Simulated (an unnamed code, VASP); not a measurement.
## P in VASP and in the unnamed code

```xyz
4
Lattice="4.6275 0.0000 0.0000 0.0000 3.2260 0.0000 0.0000 0.0000 27.8196" Properties=species:S:1:pos:R:3 pbc="T T T"
P     0.4175    0.0000   10.5447
P     1.8963    1.6130   10.5447
P     2.7312    1.6130    8.4553
P     4.2100    0.0000    8.4553
```

Change from the starting cell: uniaxial_y strain -2.0%.

Alike in both runs: task single point; functional HSE06; k mesh 4 × 6 × 1; no spin polarisation.

|  | VASP | unnamed code |
| --- | --- | --- |
| version | VASP 6.6.1 | unnamed code |
| potentials or method | VASP PAW PBE potentials, release 64 (P) | plane waves, PAW |
| plane-wave cutoff (eV) | 520 | 420 |
| occupations | gaussian, width 0.01 eV | fixed |
| valence electrons in the cell | 20 | 20 |

|  | VASP | unnamed code | unnamed code less VASP |
| --- | --- | --- | --- |
| gap on the k mesh at the Fermi level (eV) | 1.49 | 1.47 | -0.020 |
| rms of the force components (eV/Å) | 0.112 | 0.086 | -0.0262 |

Atom by atom the forces differ by 0.052 eV/Å (rms over components). The unnamed code's warnings: stress exchange threshold loose, stress scf threshold loose.

Time and hardware:

- unnamed code: 15 s of wall time on 1 NVIDIA H100 GPU, with 2 threads of an AMD EPYC 7R13 (Zen 3).

Each run was timed once on a host shared with other jobs, which can slow it. A run may also have computed things that aren't shown. The unnamed code was a development build.
